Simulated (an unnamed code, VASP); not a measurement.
**BaTiO3: VASP beside the unnamed code**

```
Ba Ti O
1.0
     4.00600    0.00000    0.00000
     0.00000    4.00600    0.00000
     0.00000    0.00000    4.00600
Ba Ti O
1 1 3
Direct
  0.50000 0.50000 0.50000
  0.00000 0.00000 0.00000
  0.50000 0.00000 0.00000
  0.00000 0.50000 0.00000
  0.00000 0.00000 0.50000
```

Alike in both runs: task relaxation of cell and atoms; functional PBEsol; k mesh 8 × 8 × 8; occupations gaussian, width 0.02 eV; no spin polarisation.

|  | VASP | unnamed code |
| --- | --- | --- |
| version | VASP 6.6.1 | unnamed code |
| potentials or method | VASP PAW PBE potentials, release 64 (Ba_sv, Ti_sv, O) | scalar-relativistic, plane waves, PAW |
| plane-wave cutoff (eV) | 600 | 420 |
| valence electrons in the cell | 40 | 40 |

The unnamed code gave:

| Quantity | Value |
| --- | --- |
| gap on the k mesh at the Fermi level, each at its own relaxed structure (eV) | 1.82 |
| relaxed volume (Å³/atom) | 12.51 |
| relaxed length of the cell vector where the two differ most in proportion (Å) | 3.970 |

Task: What did VASP give for the same quantities?

Result: gap on the k mesh at the Fermi level, each at its own relaxed structure (eV): 1.73; relaxed volume (Å³/atom): 12.64; relaxed length of the cell vector where the two differ most in proportion (Å): 3.983.

VASP's potentials were made for PBE, not for PBEsol.

Neither program's run includes spin-orbit coupling.

Time and hardware:

|  | VASP | unnamed code |
| --- | --- | --- |
| wall time | not given | 81 s |
| run on | 1 core | 1 thread |
| processor | Intel Xeon 8259CL | AMD EPYC (Zen 3) |
| launch command | `mpirun -np 1 vasp_std > vasp.out` | `dft run input.yaml --threads 1 --pin off --max-ram 3072MiB --backend cpu --events-out ev --progress --plain --runs-dir out` |

Each time is that of a single run on a shared host, so it is rough. The unnamed code's time covers its whole relaxation, of 6 steps. The unnamed code was a development build.
